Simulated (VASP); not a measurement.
Al3Pd: single point with PBE

Crystal: Al3Pd.

```
Pd Al
1.0
     0.00000    3.13401    3.13401
     3.13401    0.00000    3.13401
     3.13401    3.13401    0.00000
Pd Al
1 3
Direct
  0.00000 0.00000 0.00000
  0.50000 0.50000 0.50000
  0.25000 0.25000 0.25000
  0.75000 0.75000 0.75000
```

```yaml
Program: VASP 6.6.1
Task: single point
Functional: PBE
Potentials_or_basis: VASP PAW PBE potentials, release 64 (Pd, Al)
Cutoff: 500 eV
k_mesh: 7 × 7 × 7
Occupations: methfessel-paxton, width 0.05 eV
Spin: no spin polarisation
Dipole_correction: no
Further_INCAR_settings: ALGO = Normal; EDIFF = 1e-06; NBANDS = 18
```

```
Pressure               : 2.2 GPa
Band gap on the k mesh : zero (an odd number of electrons rules out a gap without spin polarisation)
```

Levels at points of the mesh, in eV from the Fermi level:
| k point | band 6 | band 7 | band 8 | band 9 | band 10 | band 11 | band 12 | band 13 | band 14 | band 15 |
| --- | --- | --- | --- | --- | --- | --- | --- | --- | --- | --- |
| (0.00, 0.00, 0.00) | -3.82 | -0.09 | -0.09 | -0.09 | 0.72 | 1.96 | 1.96 | 1.96 | 2.89 | 3.71 |

Wall time 9.1 s on 1 thread of Intel Xeon 8481C, with other jobs on the host, peak memory 0.18 GiB.
